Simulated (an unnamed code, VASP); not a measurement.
One calculation of Rb, two programs

Contents of INCAR:

```
SYSTEM = Rb
PREC = Accurate ; ENCUT = 520
EDIFF = 1E-6 ; ISMEAR = -1
SIGMA = 0.1 ; LREAL = .False.
LASPH = .True. ; NELM = 60
ALGO = Normal ; ISIF = 2
LWAVE = .False. ; LCHARG = .False.
GGA = PS ; NBANDS = 26
```

File KPOINTS:

```
Automatic mesh
0
Gamma
  8 8 3
  0 0 0
```

The input POSCAR:

```
Rb
1.0
    5.0411391464      0.0000000000      0.0000000000
   -2.5205695732      4.3657545648      0.0000000000
    0.0000000000      0.0000000000     16.4643604521
Rb
4
Direct
    0.0000000000      0.0000000000      0.0000000000
    0.0000000000      0.0000000000      0.5000000000
    0.3333333333      0.6666666667      0.2500000000
    0.6666666667      0.3333333333      0.7500000000
```

Input for the unnamed code:

```yaml
crystal:
  lattice:
    - [5.0411391464, 0.0, 0.0]
    - [-2.5205695732, 4.3657545648, 0.0]
    - [0.0, 0.0, 16.4643604521]
  atoms:
    - { symbol: Rb, position: [0.0, 0.0, 0.0] }
    - { symbol: Rb, position: [0.0, 0.0, 0.5] }
    - { symbol: Rb, position: [0.3333333333, 0.6666666667, 0.25] }
    - { symbol: Rb, position: [0.6666666667, 0.3333333333, 0.75] }
hamiltonian:
  xc: pbesol
  pseudopotentials:
    kind: paw
    paw:
      Rb: "pseudopotentials/Rb.paw"
basis:
  ecutwfc: 420
  fft_grid_basis: typed
kpoints:
  mp_grid: { grid: [8, 8, 3], shift: [0, 0, 0] }
magnetization:
  spin_polarized: false
scf:
  occupations: { method: fermi_dirac, width: 0.1 }
  lower_state_search: "off"
output:
  stress: true
```

Alike in both runs: task single point; functional PBEsol; k mesh 8 × 8 × 3; occupations fermi-dirac, width 0.1 eV; no spin polarisation.

```csv
,VASP,unnamed code
version,VASP 6.6.1,unnamed code
potentials or method,"VASP PAW PBE potentials, release 64 (Rb_sv)","plane waves (420 eV) with PAW, scalar-relativistic"
plane-wave cutoff (eV),520,420
valence electrons in the cell,36,36
```

|  | VASP | unnamed code | unnamed code less VASP |
| --- | --- | --- | --- |
| pressure (GPa) | -0.1 | -0.1 | 0.00 |

VASP's potentials were made for PBE, not for PBEsol, and the unnamed code warns of the same on its side. The functional is the same, so the differences come from potentials, cutoffs and numerics.

Cost of the runs:

|  | unnamed code | VASP |
| --- | --- | --- |
| wall time | 2.1 s | not given |
| run on | 2 threads | 1 core |
| processor | Intel Xeon 6975P-C (Granite Rapids) | virtual AMD Turin |
| launch command | not recorded | `mpirun -np 1 vasp_std > vasp.out` |

Each time is that of a single run on a host shared with other jobs, which can slow it. A time includes anything else that the run computed. The unnamed code was a development build. These times show the scale of the cost.
